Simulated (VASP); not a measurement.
# MgO (Fm-3m) in VASP: relaxation of cell and atoms with PBE

Aim: the relaxation of cell and atoms of MgO with PBE.

All numbers are computed with VASP 6.6.1; they aren't measurements. Logs are shortened: lines on timing, memory, paths and dates and some standing lists are left out, and cuts for length are marked.

## (1) The cell of the first run

The structure is cubic, space group Fm-3m (No. 225). The conventional cell has a = 4.217 Å, b = 4.217 Å, c = 4.217 Å, α = 90.00°, β = 90.00°, γ = 90.00°. Within 2.8 Å of Mg (site symmetry m-3m) lie 6 O at 2.11 Å. O (site symmetry m-3m) has 6 Mg at 2.11 Å within 2.8 Å.

## (2) Relaxation of cell and atoms, PBE, target pressure 12 GPa, at which the enthalpy is minimised

INCAR reads:

```
PREC = Accurate
ENCUT = 600
EDIFF = 1E-7
ISMEAR = 0
SIGMA = 0.02
LREAL = False
LASPH = True
NELM = 120
ALGO = Normal
ISIF = 3
LWAVE = False
LCHARG = False
GGA = PE
IBRION = 2
NSW = 100
EDIFFG = -0.002
PSTRESS = 120.0
GGA_COMPAT = False
NELMIN = 4
```

KPOINTS reads:

```
regular mesh
0
Gamma
  14 14 14
```

POSCAR reads:

```
MgO
1.0
    0.0000000000      2.1085000000      2.1085000000
    2.1085000000      0.0000000000      2.1085000000
    2.1085000000      2.1085000000      0.0000000000
Mg O
1 1
Direct
    0.0000000000      0.0000000000      0.0000000000
    0.5000000000      0.5000000000      0.5000000000
```

Potentials or basis: VASP PAW PBE potentials, release 64 (Mg, O).

The run is started by

```console
$ cat potpaw_PBE.64/Mg/POTCAR potpaw_PBE.64/O/POTCAR > POTCAR
$ mpirun -np 1 vasp_std > vasp.out
```

OUTCAR:

```text
PREC = Accurate
   ENCUT = 600
   EDIFF = 1E-7
   ISMEAR = 0
   LREAL = False
   LASPH = True
   NELM = 120
   ISIF = 3
   GGA = PE
   IBRION = 2
   NSW = 100
   EDIFFG = -0.002
   PSTRESS = 120.0
   NELMIN = 4

 ion  position               nearest neighbor table
   1  0.000  0.000  0.000-   2 2.11   2 2.11   2 2.11   2 2.11   2 2.11   2 2.11
   2  0.500  0.500  0.500-   1 2.11   1 2.11   1 2.11   1 2.11   1 2.11   1 2.11

  LATTYP: Found a face centered cubic cell.
 ALAT       =     4.2170000000

  Lattice vectors:

 A1 = (   0.0000000000,   2.1085000000,   2.1085000000)
 A2 = (   2.1085000000,   0.0000000000,   2.1085000000)
 A3 = (   2.1085000000,   2.1085000000,   0.0000000000)

Analysis of symmetry for initial positions (statically):
=====================================================================
 Subroutine PRICEL returns:
 Original cell was already a primitive cell.

 Routine SETGRP: Setting up the symmetry group for a
 face centered cubic supercell.

 Subroutine GETGRP returns: Found 48 space group operations
 (whereof 48 operations were pure point group operations)
 out of a pool of 48 trial point group operations.

The static configuration has the point symmetry O_h .

Analysis of symmetry for dynamics (positions and initial velocities):
=====================================================================
 Subroutine PRICEL returns:
 Original cell was already a primitive cell.

 Routine SETGRP: Setting up the symmetry group for a
 face centered cubic supercell.

 Subroutine GETGRP returns: Found 48 space group operations
 (whereof 48 operations were pure point group operations)
 out of a pool of 48 trial point group operations.

The dynamic configuration has the point symmetry O_h .

 Subroutine INISYM returns: Found 48 space group operations
 (whereof 48 operations are pure point group operations),
 and found     1 'primitive' translations

----------------------------------------------------------------------------------------

                                     Primitive cell

  volume of cell :      18.7478

  direct lattice vectors                    reciprocal lattice vectors
     0.000000000  2.108500000  2.108500000    -0.237135404  0.237135404  0.237135404
     2.108500000  0.000000000  2.108500000     0.237135404 -0.237135404  0.237135404
     2.108500000  2.108500000  0.000000000     0.237135404  0.237135404 -0.237135404

  length of vectors
     2.981869296  2.981869296  2.981869296     0.410730569  0.410730569  0.410730569

  position of ions in fractional coordinates (direct lattice)
     0.000000000  0.000000000  0.000000000
     0.500000000  0.500000000  0.500000000

  ion indices of the primitive-cell ions
   primitive index   ion index
                 1           1
                 2           2

----------------------------------------------------------------------------------------

 KPOINTS: regular mesh

Automatic generation of k-mesh.
 Grid dimensions read from file:
 generate k-points for:   14   14   14

 Generating k-lattice:

  Cartesian coordinates                     Fractional coordinates (reciprocal lattice)
    -0.016938243  0.016938243  0.016938243     0.071428571  0.000000000  0.000000000
     0.016938243 -0.016938243  0.016938243     0.000000000  0.071428571  0.000000000
     0.016938243  0.016938243 -0.016938243     0.000000000  0.000000000  0.071428571

  Length of vectors
     0.029337898  0.029337898  0.029337898

  Shift w.r.t. Gamma in fractional coordinates (k-lattice)
     0.000000000  0.000000000  0.000000000

 Subroutine IBZKPT returns following result:
 ===========================================

 Found    104 irreducible k-points:

 Following reciprocal coordinates:
            Coordinates               Weight
  0.000000  0.000000  0.000000      1.000000
  0.071429  0.000000  0.000000      8.000000
  0.142857  0.000000  0.000000      8.000000
  0.214286  0.000000  0.000000      8.000000
  0.285714  0.000000  0.000000      8.000000
  0.357143  0.000000  0.000000      8.000000
[... 16 lines left out ...]
  0.214286  0.142857  0.000000     24.000000
  0.285714  0.142857  0.000000     24.000000
 [... further k-points ...]
   k-points           NKPTS =    104   k-points in BZ     NKDIM =    104   number of bands    NBANDS=      8
   number of dos      NEDOS =    301   number of ions     NIONS =      2
   total plane-waves  NPLWV =  13824
   dimension x,y,z NGX =    24 NGY =   24 NGZ =   24
   dimension x,y,z NGXF=    48 NGYF=   48 NGZF=   48
   ions per type =               1   1
   NGX,Y,Z   is equivalent  to a cutoff of  13.38, 13.38, 13.38 a.u.
   NGXF,Y,Z  is equivalent  to a cutoff of  26.76, 26.76, 26.76 a.u.
 SYSTEM =  unknown system
   PREC   = accura    normal or accurate (medium, high low for compatibility)
   ISTART =      0    job   : 0-new  1-cont  2-samecut
   ICHARG =      2    charge: 1-file 2-atom 10-const
   ISPIN  =      1    spin polarized calculation?
   LNONCOLLINEAR =      F non collinear calculations
   LSORBIT =      F    spin-orbit coupling
   LASPH  =      T    aspherical Exc in radial PAW
   ENCUT  =  600.0 eV  44.10 Ry    6.64 a.u.   5.96  5.96  5.96*2*pi/ulx,y,z
   NELM   =    120;   NELMIN=  4; NELMDL= -5     # of ELM steps
   EDIFF  = 0.1E-06   stopping-criterion for ELM
   LREAL  =      F    real-space projection
   EDIFFG = -.2E-02   stopping-criterion for IOM
   NSW    =    100    number of steps for IOM
   IBRION =      2    ionic relax: 0-MD 1-quasi-New 2-CG
   NFREE  =      1    steps in history (QN), initial steepest desc. (CG)
   ISIF   =      3    stress and relaxation
   ISYM   =      2    0-nonsym 1-usesym 2-fastsym
   POTIM  = 0.5000    time-step for ionic-motion
   TEBEG  =    0.0;   TEEND  =   0.0 temperature during run
   PSTRESS=  120.0 pullay stress
   NELECT =       8.0000    total number of electrons
   NUPDOWN=      -1.0000    fix difference up-down
   EMIN   =  10.00;   EMAX   =-10.00  energy-range for DOS
   EFERMI =   0.00;   METHOD = LEGACY
   ISMEAR =     0;   SIGMA  =   0.02  broadening in eV -4-tet -1-fermi 0-gaus
   EFERMI_NEDOS =   21; number of points for ismear=-14 and -15
   IALGO  =     38    algorithm
   IMIX   =      4    mixing-type and parameters
     AMIX     =   0.40;   BMIX     =  1.00
     AMIX_MAG =   1.60;   BMIX_MAG =  1.00
  volume/ion in A,a.u.               =       9.37        63.26
  Fermi-wavevector in a.u.,A,eV,Ry     =   1.232503  2.329092 20.668107  1.519063
  Thomas-Fermi vector in A             =   2.367270
   LORBIT       =      0    0 simple, 1 ext, 2 COOP (PROOUT), +10 PAW based schemes
   GGA     = PE    functional components
   LHFCALC =     F    Hartree Fock is set to
   AEXX    =    0.0000 exact exchange contribution
   IVDW    =     0    specifies the selected vdW correction
   LEPSILON=     F    determine dielectric tensor
   LRPA    =     F    only Hartree local field effects (RPA)
 conjugate gradient relaxation of ions
 non-spin polarized calculation
 Gauss-broadening in eV      SIGMA  =   0.02
  energy-cutoff  :      600.00
  volume of cell :       18.75
 maximum number of plane-waves:       637
   NGX = 11   NGY = 11   NGZ = 11

--------------------------------------- Ionic step        1  -------------------------------------------

 number of electron       8.0000005 magnetization

 Free energy of the ion-electron system (eV)
  ---------------------------------------------------
  ext. energy  EPLUGINS =         0.00000000
  ---------------------------------------------------
  free energy    TOTEN  =       -11.91050072 eV

  energy without entropy =      -11.91050072  energy(sigma->0) =      -11.91050072

------------------------ aborting loop because EDIFF is reached ----------------------------------------

  FORCE on cell =-STRESS in cart. coord.  units (eV):
  Direction    XX          YY          ZZ          XY          YZ          ZX
  --------------------------------------------------------------------------------------
  -------------------------------------------------------------------------------------
  Total        0.3652031      0.3652031      0.3652031     -0.0000000      0.0000000     -0.0000000
  in kB       31.2100325     31.2100325     31.2100325     -0.0000000      0.0000000     -0.0000000
  external PRESSURE =     -88.7899675 kB  Pullay stress =     120.0000000 kB
[... 61 lines left out ...]
  enthalpy is  TOTEN    =       -10.5236378828 eV   P V=        1.3012276167

--------------------------------------- Ionic step        3  -------------------------------------------

 number of electron       7.9999999 magnetization

 Free energy of the ion-electron system (eV)
  ---------------------------------------------------
  ext. energy  EPLUGINS =         0.00000000
  ---------------------------------------------------
  free energy    TOTEN  =       -11.86941322 eV

  energy without entropy =      -11.86941322  energy(sigma->0) =      -11.86941322

 E-fermi :   3.6834     XC(G=0): -11.2947

 val. band max:        3.5326187372   @ k =   0.0000   0.0000   0.0000
 cond. band min:       8.7143867810   @ k =   0.0000   0.0000   0.0000
 fundamental gap:      5.1817680438
 Fermi energy:         3.6833775711

 k-point     1 :       0.0000    0.0000    0.0000
  band No.  band energies     occupation
      1     -13.9681      2.00000
      2       3.5326      2.00000
      3       3.5326      2.00000
      4       3.5326      2.00000
      5       8.7144      0.00000
      6      19.5917      0.00000
      7      19.5917      0.00000
      8      19.5917      0.00000
[... 243 lines left out ...]
 k-point    24 :       0.2857    0.1429    0.0000
  band No.  band energies     occupation
      1     -13.2254      2.00000
      2       0.8035      2.00000
      3       2.8573      2.00000
      4       2.9138      2.00000
      5      11.6916      0.00000
      6      15.6317      0.00000
      7      20.0020      0.00000
      8      20.9807      0.00000

 [... further k-points ...]
[... 5 lines left out ...]
  --------------------------------------------------------------------------------------
  -------------------------------------------------------------------------------------
  Total        1.3366493      1.3366493      1.3366493      0.0000000      0.0000000     -0.0000000
  in kB      119.9405454    119.9405454    119.9405454      0.0000000      0.0000000     -0.0000000
  external PRESSURE =      -0.0594546 kB  Pullay stress =     120.0000000 kB
[... 17 lines left out ...]
  FREE ENERGIE OF THE ION-ELECTRON SYSTEM (eV)
  ---------------------------------------------------
  free  energy   TOTEN  =       -11.8694132207 eV

  energy  without entropy=      -11.8694132207  energy(sigma->0) =      -11.86941322

  enthalpy is  TOTEN    =       -10.5321013070 eV   P V=        1.3373119137

 reached required accuracy - stopping structural energy minimisation
```

Run time: 26 s. Hardware: 1 thread of Intel Xeon (Emerald Rapids), shared host; peak memory 0.16 GiB.

Results:

```
Free energy                                                : -11.8694 eV
Relaxed volume                                             : 8.93 Å³/atom
Relaxed cell                                               : a = 2.934 Å, b = 2.934 Å, c = 2.934 Å, α = 60.00°, β = 60.00°, γ = 60.00°
Space group after relaxing (to 0.1 Å)                      : Fm-3m (No. 225)
Energy change on relaxing (the run minimises the enthalpy) : +20.5 meV/atom
Ionic steps                                                : 3
Pressure after relaxing                                    : 12.0 GPa
Band gap on the k mesh                                     : 5.18 eV
```

Step by step:
```
step  energy change (eV)  largest force (eV/Å)  pressure (GPa)  volume (Å³)
   1              0.0000                0.0000            3.12        18.75
   2              0.0856                0.0000           17.77        17.37
   3              0.0411                0.0000           11.99        17.86
```

Final structure:
```
Mg O
1.0
     0.00000    2.07449    2.07449
     2.07449    0.00000    2.07449
     2.07449    2.07449    0.00000
Mg O
1 1
Direct
  0.00000 0.00000 0.00000
  0.50000 0.50000 0.50000
```

Caveat: the cell is relaxed towards a set pressure, so the run minimises the enthalpy, not the energy. A k mesh can miss the band edges.
